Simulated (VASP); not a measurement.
Runs of VASP 6.6.1 on SnO2. The structure is that of space group R-3m (No. 166), or close to it. The cells are those of the table. 

```tsv
cell	gap on the mesh (eV)	pressure (GPa)	largest force (eV/Å)
a = 5.236 Å, angles 79.2°, 12 atoms	0.95	0.9	0.70
a = 5.520 Å, angles 67.0°, 12 atoms	2.71	(a)	0.84
a = 5.307 Å, angles 75.2°, 12 atoms	1.52	7.8	0.77
a = 5.400 Å, angles 67.0°, 12 atoms	3.30	(b)	1.96
a = 5.726 Å, angles 71.1°, 12 atoms	0.75	-15.8	0.92
a = 5.852 Å, angles 67.0°, 12 atoms	1.40	-11.4	1.20
```

Alike in all rows: task single point; level LDA; potentials or basis VASP PAW LDA potentials, release 64 (Sn_d, O); no spin polarisation; k mesh 6 × 6 × 6; cutoff (eV) 520; smearing gaussian 0.05 eV.

Q: Estimate the missing entries.

A: (a) 23.7; (b) 45.5.

Caveats: spin-orbit coupling is left out, which moves the levels of the heavy elements; forces of over 1 eV/Å act on the atoms, so gaps and moduli don't describe the material at rest (at least some runs); the stress differs along the axes, from 10 to 31 GPa (at least some runs); the cell stands under pressure (at least some runs); the stress differs along the axes, from 23 to 57 GPa (at least some runs); the stress differs along the axes, from -19 to -10 GPa (at least some runs); semilocal functionals underestimate gaps, and a narrow one can read as zero (at least some runs).

A k mesh can miss the band edges, and the runs leave out spin-orbit coupling on Sn.

Time and hardware: 6 timed runs behind this (LDA single point; inputs of 12 atoms) needed 3.6 to 11 min of wall time each (median 4.3 min), on one MPI rank of various AMD EPYC and Intel Xeon processors. Launch command: `mpirun -np 1 vasp_std > vasp.out`. The hosts were shared, so the times are rough.
